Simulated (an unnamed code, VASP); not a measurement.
## Si2W in VASP and in the unnamed code

The input INCAR:

```
PREC = Accurate
ENCUT = 600
EDIFF = 1E-6
ISMEAR = -1
SIGMA = 0.05
LREAL = F
LASPH = T
NELM = 150
ALGO = Normal
ISIF = 3
LWAVE = F
LCHARG = F
LMAXMIX = 4
LDAU = T
LDAUTYPE = 2
LDAUL = 2 -1
LDAUU = 1 0
LDAUJ = 0 0
LDAUPRINT = 1
GGA = PS
IBRION = 2
NSW = 60
EDIFFG = -0.01
```

The input KPOINTS:

```
regular mesh
0
Gamma
  12 12 12
```

Contents of POSCAR:

```
Si2W
1.0
   -1.6069000000      1.6069000000      3.9149500000
    1.6069000000     -1.6069000000      3.9149500000
    1.6069000000      1.6069000000     -3.9149500000
W Si
1 2
Direct
    0.0000000000      0.0000000000      0.0000000000
    0.6653000000      0.6653000000      0.0000000000
    0.3347000000      0.3347000000      0.0000000000
```

File input.yaml:

```yaml
crystal:
  lattice:
    - [-1.6069, 1.6069, 3.91495]
    - [1.6069, -1.6069, 3.91495]
    - [1.6069, 1.6069, -3.91495]
  atoms:
    - { symbol: W, position: [0.0, 0.0, 0.0] }
    - { symbol: Si, position: [0.6653, 0.6653, 0.0] }
    - { symbol: Si, position: [0.3347, 0.3347, 0.0] }
hamiltonian:
  xc: pbesol
  pseudopotentials: { kind: paw }
  hubbard: { sites: [{ species: W, l: d, u_eff: 1.0 }] }
kpoints:
  mp_grid: { grid: [12, 12, 12] }
scf:
  occupations: { method: fermi_dirac, width: 0.05 }
output:
  forces: true
  stress: true
  eigenvalues: true
  write_density: true
  write_potential: true
  elf: true
  volumetric_format: npy
relax:
  f_tol: 0.01
  max_steps: 40
  cell: { stress_tol: 0.05 }
```

Alike in both runs: task relaxation of cell and atoms; functional PBEsol; k mesh 12 × 12 × 12; occupations fermi-dirac, width 0.05 eV; no spin polarisation; Hubbard terms W d U = 1.0 eV.

|  | VASP | unnamed code |
| --- | --- | --- |
| version | VASP 6.6.1 | unnamed code |
| potentials or method | VASP PAW PBE potentials, release 64 (W_sv, Si) | unnamed-code PAW |
| plane-wave cutoff (eV) | 600 | 420 |
| valence electrons in the cell | 22 | 22 |

|  | VASP | unnamed code | unnamed code less VASP |
| --- | --- | --- | --- |
| gap on the k mesh at the Fermi level, each at its own relaxed structure (eV) | none | none | - |
| relaxed volume (Å³/atom) | 13.43 | 13.35 | -0.082 |
| relaxed length of the cell vector where the two differ most in proportion (Å) | 4.524 | 4.515 | -0.0097 |

VASP's potentials were made for PBE, not for PBEsol. The programs project onto different local orbitals, so the same U acts differently, and such runs can settle in different states. A gap of «none» marks a metal or a gap that the smearing closes.

Spin-orbit coupling is off throughout. Noted on the unnamed code's run: the plane-wave basis is chosen anew once the cell has moved, so the energies of steps on either side of that aren't comparable.

How long it took:

|  | VASP | unnamed code |
| --- | --- | --- |
| wall time | not given | 17 s |
| run on | 1 core | 2 threads |
| processor | Intel Xeon 8259CL | Arm Neoverse V2 |
| launch command | `mpirun -np 1 vasp_std > vasp.out` | `dft run input.yaml --threads 2 --pin off --max-ram 5632MiB --backend cpu --events-out ev --progress --plain --runs-dir out` |

Each time is that of a single run on a host shared with other jobs, which can slow it. The unnamed code's time covers its whole relaxation, of 4 steps. The unnamed code was a development build. These times show the scale of the cost.
